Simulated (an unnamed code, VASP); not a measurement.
**Two plane-wave programs on Si7Ge**

File POSCAR:

```
Si7Ge
1.0
    5.4653950700      0.0000000000      0.0000000000
    0.0000000000      5.4653950700      0.0000000000
    0.0000000000      0.0000000000      5.4653950700
Si Ge
7 1
Direct
    0.2526152100      0.2526152100      0.2526152100
    0.0000000000      0.5000000000      0.5000000000
    0.5000000000      0.5000000000      0.0000000000
    0.5000000000      0.0000000000      0.5000000000
    0.7473847900      0.2526152100      0.7473847900
    0.7473847900      0.7473847900      0.2526152100
    0.2526152100      0.7473847900      0.7473847900
    0.0000000000      0.0000000000      0.0000000000
```

The input INCAR.step1:

```
SYSTEM = Si7Ge
  PREC = Accurate
  ENCUT = 600
  ISMEAR = 0
  SIGMA = 0.02
  LREAL = .FALSE.
  LASPH = .TRUE.
  NELM = 80
  GGA = PE
  ALGO = Normal
  EDIFF = 1E-4
  LWAVE = .TRUE.
  LCHARG = .FALSE.
  KPAR = 2
```

The input INCAR.step2:

```
SYSTEM = Si7Ge
  PREC = Accurate
  ENCUT = 600
  EDIFF = 1E-7
  ISMEAR = 0
  SIGMA = 0.02
  LREAL = .FALSE.
  LASPH = .TRUE.
  NELM = 80
  ALGO = Normal
  ISIF = 3
  LWAVE = .FALSE.
  LCHARG = .FALSE.
  METAGGA = R2SCAN
  LMIXTAU = .TRUE.
  IBRION = 2
  NSW = 100
  EDIFFG = -0.005
  ISTART = 1
  KPAR = 2
```

Contents of KPOINTS:

```
Automatic mesh
0
G
  8 8 8
  0 0 0
```

Input for the unnamed code:

```yaml
crystal:
  lattice:
    - [5.46539507, 0.0, 0.0]
    - [0.0, 5.46539507, 0.0]
    - [0.0, 0.0, 5.46539507]
  atoms:
    - { symbol: Si, position: [0.25261521, 0.25261521, 0.25261521] }
    - { symbol: Si, position: [0.0, 0.5, 0.5] }
    - { symbol: Si, position: [0.5, 0.5, 0.0] }
    - { symbol: Si, position: [0.5, 0.0, 0.5] }
    - { symbol: Si, position: [0.74738479, 0.25261521, 0.74738479] }
    - { symbol: Si, position: [0.74738479, 0.74738479, 0.25261521] }
    - { symbol: Si, position: [0.25261521, 0.74738479, 0.74738479] }
    - { symbol: Ge, position: [0.0, 0.0, 0.0] }
basis:
  ecutwfc: 500
kpoints:
  mp_grid: { grid: [8, 8, 8] }
hamiltonian:
  xc: r2scan
scf:
  occupations: { method: gaussian, width: 0.02 }
output:
  forces: true
  stress: true
  eigenvalues: true
relax:
  adjacent_minimum: "off"
  f_tol: 0.005
  max_steps: 80
  cell: { stress_tol: 0.05 }
```

Alike in both runs: task relaxation of cell and atoms; functional r2SCAN; k mesh 8 × 8 × 8; occupations gaussian, width 0.02 eV; no spin polarisation.

|  | VASP | unnamed code |
| --- | --- | --- |
| version | VASP 6.6.1 | unnamed code |
| potentials or method | VASP PAW PBE potentials, release 64 (Si, Ge_d) | scalar-relativistic, plane waves, PAW |
| plane-wave cutoff (eV) | 600 | 500 |
| valence electrons in the cell | 42 | 42 |

```tsv
	VASP	unnamed code	unnamed code less VASP
gap on the k mesh at the Fermi level, each at its own relaxed structure (eV)	0.59	0.59	0.000
relaxed volume (Å³/atom)	20.40	20.44	+0.037
relaxed length of the cell vector where the two differ most in proportion (Å)	5.465	5.468	+0.0033
```

VASP's potentials were made for PBE, not for r2SCAN.

Run times:

|  | unnamed code | VASP |
| --- | --- | --- |
| wall time | 24 s | not given |
| run on | 2 threads | 2 cores (one MPI rank each) |
| processor | Intel Xeon 6975P-C (Granite Rapids) | Intel Xeon Platinum 8259CL (Skylake/Cascade Lake) |
| launch command | `dft run input.yaml --threads 2 --pin off --max-ram 5120MiB --backend cpu --events-out ev --progress --plain --runs-dir out` | `mpirun -np 2 vasp_std > vasp.out` |

Each time is that of a single run on a shared host, so it is rough. The unnamed code's time covers its whole relaxation, of 3 steps. The unnamed code was a development build. These times show the scale of the cost.
